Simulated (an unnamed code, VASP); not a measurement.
## Two plane-wave programs on WS2

File INCAR:

```
SYSTEM = WS2
PREC     = Accurate       ! precision mode
ENCUT    = 400            ! plane-wave cutoff, eV
EDIFF    = 1E-6           ! SCF threshold, eV
ISMEAR   = 0              ! smearing method
SIGMA    = 0.05           ! smearing width, eV
LREAL    = .FALSE.        ! projectors in reciprocal space
LASPH    = .TRUE.         ! aspherical terms in the spheres
NELM     = 120            ! most SCF steps
ALGO     = Normal         ! electronic algorithm
ISIF     = 2              ! what is computed and relaxed
LWAVE    = .FALSE.        ! write WAVECAR
LCHARG   = .FALSE.        ! write CHGCAR
LDIPOL   = .TRUE.       
IDIPOL   = 3            
DIPOL    = 0.5 0.5 0.399
GGA      = PE             ! functional
IVDW     = 12             ! dispersion correction
NBANDS   = 35             ! bands
GGA_COMPAT= .FALSE.      
NELMDL   = -8
```

KPOINTS

```
regular mesh
0
G
  9 9 1
  0 0 0
```

File POSCAR:

```
WS2
1.0
    3.1595943651      0.0000000000      0.0000000000
   -1.5797971825      2.7362889858      0.0000000000
    0.0000000000      0.0000000000     23.8037626951
W S
2 4
Direct
    0.0000000000      0.0000000000      0.2552512706
    1.3333333333      1.6666666667      0.5426798354
    0.3333333333      0.6666666667      0.3214567985
    0.3333333333      0.6666666667      0.1890457428
    1.0000000000      1.0000000000      0.6088853632
    1.0000000000      1.0000000000      0.4764743076
```

Input for the unnamed code:

```yaml
crystal:
  lattice:
    - [3.1595943651, 0.0, 0.0]
    - [-1.5797971825, 2.7362889858, 0.0]
    - [0.0, 0.0, 23.8037626951]
  atoms:
    - { symbol: W, position: [0.0, 0.0, 0.2552512706] }
    - { symbol: S, position: [0.3333333333, 0.6666666667, 0.3214567985] }
    - { symbol: S, position: [0.3333333333, 0.6666666667, 0.1890457428] }
    - { symbol: W, position: [1.3333333333, 1.6666666667, 0.5426798354] }
    - { symbol: S, position: [1.0, 1.0, 0.6088853632] }
    - { symbol: S, position: [1.0, 1.0, 0.4764743076] }
basis:
  ecutwfc: 420
kpoints:
  mp_grid: { grid: [9, 9, 1] }
hamiltonian:
  xc: pbe
  pseudopotentials: { kind: paw, paw: { folder: soft_1 } }
  dispersion: d3bj
scf:
  occupations: { method: gaussian, width: 0.05 }
output:
  forces: true
  eigenvalues: true
efield:
  axis: 3
  dipole_correction: true
  ramp_width: 0.04
```

Alike in both runs: task single point; functional PBE; dispersion D3(BJ); k mesh 9 × 9 × 1; occupations gaussian, width 0.05 eV; no spin polarisation.

```csv
,VASP,unnamed code
version,VASP 6.6.1,unnamed code
potentials or method,"VASP PAW PBE potentials, release 64 (W_sv, S), cutoff 400 eV","scalar-relativistic, plane waves, PAW"
valence electrons in the cell,52,52
```

```tsv
	VASP	unnamed code	unnamed code less VASP
gap on the k mesh at the Fermi level (eV)	1.83	1.82	-0.014
least direct gap on the mesh (eV)	1.91	1.90	-0.003
rms of the force components (eV/Å)	0.031	0.030	-0.0007
```

Neither program's run includes spin-orbit coupling.

Time and hardware:

|  | unnamed code | VASP |
| --- | --- | --- |
| wall time | 11 s | not given |
| run on | 1 thread | 1 core |
| processor | Arm Neoverse V2 | Intel Xeon 8259CL |
| launch command | `dft run input.yaml --threads 1 --pin off --max-ram 3072MiB --backend cpu --events-out ev --progress --plain --runs-dir out` | `mpirun -np 1 vasp_std > vasp.out` |

Each run was timed once on a shared host, so it is rough. A run may also have computed things that aren't shown. The unnamed code was a development build. These times show the scale of the cost.
